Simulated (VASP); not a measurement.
Set up this calculation in VASP 6.6.1, as the native input.

```yaml
Task: single point
Functional: PBE
Potentials_or_basis: VASP PAW PBE potentials, release 64 (Al, Mo_sv, W_sv)
Cutoff: 500 eV
k_mesh: 4 × 4 × 4
Occupations: gaussian, width 0.2 eV
Spin: no spin polarisation
Dipole_correction: no
Further_INCAR_settings: ALGO = Normal; EDIFF = 1e-06; NBANDS = 38
```

The structure of AlMoW3 lies in POSCAR:

```
AlMoW3
1.0
    4.7211157616      0.0000000000      0.0000000000
    0.0000000000      4.7211157616      0.0000000000
    0.0000000000      0.0000000000      4.7211157616
Al Mo W
1 1 3
Direct
    0.0000000000      0.0000000000      0.0000000000
    0.5000000000      0.5000000000      0.5000000000
    0.5000000000      0.0000000000      0.5000000000
    0.5000000000      0.5000000000      0.0000000000
    0.0000000000      0.5000000000      0.5000000000
```

The cell was generated, and may not be a known phase.

These files were run (other wordings do the same):

INCAR

```
SYSTEM = AlMoW3
PREC = Accurate
ENCUT = 500
EDIFF = 1E-6
ISMEAR = 0
SIGMA = 0.2
LREAL = .FALSE.
LASPH = .TRUE.
NELM = 120
ALGO = Normal
ISIF = 2
LWAVE = .FALSE.
LCHARG = .FALSE.
GGA = PE
NBANDS = 38
GGA_COMPAT = .FALSE.
```

KPOINTS

```
regular mesh
0
G
  4 4 4
  0 0 0
```

Potentials or basis: VASP PAW PBE potentials, release 64 (Al, Mo_sv, W_sv).

Command:

```bash
$ cat potpaw_PBE.64/Al/POTCAR potpaw_PBE.64/Mo_sv/POTCAR potpaw_PBE.64/W_sv/POTCAR > POTCAR
$ mpirun -np 1 vasp_std > vasp.out
```

Results of the run:

```
Pressure               : 0.3 GPa
Band gap on the k mesh : zero (an odd number of electrons rules out a gap without spin polarisation)
```

Caveat: spin-orbit coupling is left out, which moves the levels of the heavy elements.

Run time: 38 s on 1 thread of Intel Xeon 8481C, on a shared host, peak memory 0.22 GiB.
